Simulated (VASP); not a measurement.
Here is a VASP 6.6.1 calculation.

Contents of INCAR:

```
PREC     = Accurate       # precision mode
ENCUT    = 600            # plane-wave cutoff, eV
EDIFF    = 1E-7           # SCF threshold, eV
ISMEAR   = -1             # smearing method
SIGMA    = 0.15           # smearing width, eV
LREAL    = False          # projectors in reciprocal space
LASPH    = True           # aspherical terms in the spheres
NELM     = 120            # most SCF steps
ALGO     = Normal         # electronic algorithm
ISIF     = 3              # what is computed and relaxed
LWAVE    = False          # write WAVECAR
LCHARG   = False          # write CHGCAR
GGA      = CA             # functional
IBRION   = 2              # ionic algorithm
NSW      = 80             # ionic steps
EDIFFG   = -0.001         # ionic threshold
GGA_COMPAT= False        
NELMIN   = 4
```

The input KPOINTS:

```
Automatic mesh
0
Gamma
  10 10 8
```

The input POSCAR:

```
SnO
1.0
    3.7654545195      0.0000000000      0.0000000000
    0.0000000000      3.7654545195      0.0000000000
    0.0000000000      0.0000000000      4.6574101790
Sn O
2 2
Direct
    0.5000000000      0.0000000000      0.2455748996
    0.0000000000      0.5000000000      0.7544251004
    0.0000000000      0.0000000000      0.0000000000
    0.5000000000      0.5000000000      0.0000000000
```

Potentials or basis: VASP PAW LDA potentials, release 64 (Sn_d, O).

Launch:

```sh
$ cat potpaw_LDA.64/Sn_d/POTCAR potpaw_LDA.64/O/POTCAR > POTCAR
$ mpirun -np 1 vasp_std > vasp.out
```

What does it give for the relaxed volume?

16.38 Å³/atom.

Estimate the space group after relaxing (to 0.1 Å).

P4/nmm (No. 129).

Step by step:
```csv
step,energy change (eV),largest force (eV/Å),pressure (GPa),volume (Å³)
1,0.0000,0.1735,0.32,66.04
2,-0.0005,0.0634,-0.76,66.36
3,-0.0010,0.0357,-0.32,66.22
4,-0.0015,0.0197,-0.16,66.00
5,-0.0016,0.0106,0.10,65.58
6,-0.0017,0.0026,-0.02,65.77
7,-0.0019,0.0086,0.02,65.68
8,-0.0021,0.0173,0.07,65.56
9,-0.0019,0.0346,0.18,65.32
10,-0.0021,0.0229,0.10,65.49
11,-0.0020,0.0408,-0.25,65.58
12,-0.0021,0.0025,-0.02,65.52
13,-0.0021,0.0034,-0.01,65.52
14,-0.0021,0.0024,-0.01,65.52
15,-0.0021,0.0005,-0.01,65.50
```

 Zero-point motion and thermal expansion aren't in these numbers.

The LDA cell relaxation behind this (4 atoms in its input) needed 38 min of wall time on one MPI rank of Intel Xeon 8259CL. The host was shared with other jobs, which can slow a run.
